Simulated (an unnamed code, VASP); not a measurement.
# One calculation of Au4S, two programs

```
S Au
1.0
     5.37629    0.00000    0.00000
     0.00000    5.37629    0.00000
     0.00000    0.00000    5.37629
S Au
1 4
Cartesian
  0.0000 0.0000 0.0000
  1.3441 1.3441 1.3441
  4.0322 4.0322 1.3441
  4.0322 1.3441 4.0322
  1.3441 4.0322 4.0322
```

Change from the starting cell: ordered vacancies on the anion sites of cuprite (P-43m, No. 215).

Alike in both runs: task relaxation of cell and atoms; functional PBE; k mesh 4 × 4 × 4; occupations gaussian, width 0.1 eV; no spin polarisation.

```csv
,VASP,unnamed code
version,VASP 6.6.1,unnamed code
potentials or method,"VASP PAW PBE potentials, release 64 (S, Au), cutoff 600 eV","scalar-relativistic, plane waves, PAW"
valence electrons in the cell,50,82
```

```csv
,VASP,unnamed code,unnamed code less VASP
"gap on the k mesh at the Fermi level, each at its own relaxed structure (eV)",0.34,0.33,-0.008
relaxed volume (Å³/atom),20.61,20.68,+0.071
relaxed cell length with the largest relative difference (Å),4.688,4.694,+0.0054
```

VASP's potentials hold 50 valence electrons a cell and the unnamed code's 82, so a difference there can come from the potentials and not from the codes.

Neither program's run includes spin-orbit coupling. Noted on VASP's run: the volume moved by over 15 %.

How long it took:

- unnamed code: 46 s of wall time on 1 thread of an Intel Xeon at 2.7 GHz, started by `dft run input.yaml --threads 1 --pin off --max-ram 2560MiB --backend cpu --events-out ev --progress --plain --runs-dir out`.

Each run was timed once on a shared host, so it is rough. The unnamed code's time covers its whole relaxation, of 7 steps. The unnamed code was a development build.
